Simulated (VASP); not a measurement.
Input of a VASP 6.6.1 run:

The input INCAR:

```
ALGO     = Normal         # electronic algorithm
DIPOL    = 0.5 0.5 0.365
EDIFF    = 1E-6           # SCF threshold, eV
ENCUT    = 400            # plane-wave cutoff, eV
GGA      = PE             # functional
GGA_COMPAT= F            
IDIPOL   = 3            
ISIF     = 2              # what is computed and relaxed
ISMEAR   = 0              # smearing method
IVDW     = 12             # dispersion correction
LASPH    = T              # aspherical terms in the spheres
LCHARG   = T              # write CHGCAR
LDIPOL   = T            
LELF     = T              # ELF
LREAL    = F              # projectors in reciprocal space
LVACPOTAV= T            
LVHAR    = T            
LWAVE    = F              # write WAVECAR
NBANDS   = 16             # bands
NELM     = 120            # most SCF steps
NELMDL   = -8           
PREC     = Accurate       # precision mode
SIGMA    = 0.05           # smearing width, eV
```

Contents of KPOINTS:

```
k-points
0
Gamma
  9 9 1
```

POSCAR

```
AlAs
1.0
    4.0381638309      0.0000000000      0.0000000000
   -2.0190819154      3.4971524622      0.0000000000
    0.0000000000      0.0000000000     18.4172773539
Al As
2 2
Direct
    0.3333333333      0.6666666667      0.2692384212
    0.3333333333      0.6666666667      0.4863518739
    0.6666666667      0.3333333333      0.2443357894
    0.6666666667      0.3333333333      0.4614492421
```

Potentials or basis: VASP PAW PBE potentials, release 64 (Al, As).

The run is started by

```console
$ cat potpaw_PBE.64/Al/POTCAR potpaw_PBE.64/As/POTCAR > POTCAR
$ mpirun -np 1 vasp_std > vasp.out
```

Task: What does it give for the largest force?

Result: 0.162 eV/Å.

Task: What does it give for the dispersion energy per atom?

Result: -0.185 eV.

Task: Predict the band gap on the k mesh.

Result: 0.63 eV.

Forces on the atoms (eV/Å):
```
Al   0.000  0.000 -0.044
Al   0.000  0.000  0.162
As   0.000  0.000 -0.155
As   0.000  0.000  0.037
```

Caveat: the cell differs from its parent crystal (layers slid over each other); semilocal functionals underestimate gaps, and a narrow one can read as zero.

Cost: the PBE+D3(BJ) single point behind this (4 atoms in its input) took 2.4 min on one MPI rank of Intel Xeon 8481C. The host was shared with other jobs.
